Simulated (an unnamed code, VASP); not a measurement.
ZnSe in VASP and in the unnamed code

```xyz
2
Lattice="0.0000 2.7836 2.7836 2.7836 0.0000 2.7836 2.7836 2.7836 0.0000" Properties=species:S:1:pos:R:3 pbc="T T T"
Zn    0.0000    0.0000    0.0000
Se    4.1754    4.1754    4.1754
```

Alike in both runs: functional LDA; k mesh 8 × 8 × 8; occupations gaussian, width 0.02 eV; no spin polarisation.

The unnamed code relaxed the structure, and its values are those at the end. VASP's run is a single point on that final structure, the one shown.

|  | VASP | unnamed code |
| --- | --- | --- |
| version | VASP 6.6.1 | unnamed code |
| potentials or method | VASP PAW LDA potentials, release 64 (Zn, Se), cutoff 500 eV | scalar-relativistic, plane waves, PAW |
| valence electrons in the cell | 18 | 28 |

VASP gave:

* gap on the k mesh at the Fermi level (eV): 1.29
* least direct gap on the mesh (eV): 1.29
* pressure (GPa): 0.4

Question: Which values does the unnamed code return?

Answer: gap on the k mesh at the Fermi level (eV): 1.25; least direct gap on the mesh (eV): 1.25; pressure (GPa): 0.0.

LDA's correlation is that of Perdew and Zunger in VASP and of Perdew and Wang (1992) in the unnamed code. VASP's potentials hold 18 valence electrons a cell and the unnamed code's 28, so a difference there can come from the potentials and not from the codes.

Run times:

|  | VASP | unnamed code |
| --- | --- | --- |
| wall time | not given | 19 s |
| run on | 1 core | 1 thread |
| processor | Intel Xeon 8259CL | Intel Xeon 6975P-C (Granite Rapids) |
| launch command | `mpirun -np 1 vasp_std > vasp.out` | `dft run input.yaml --threads 1 --pin off --max-ram 2048MiB --backend cpu --events-out ev --progress --plain --runs-dir out` |

Each time is that of a single run on a host shared with other jobs, which can slow it. The unnamed code's time covers its whole relaxation, of 5 steps. The unnamed code was a development build.
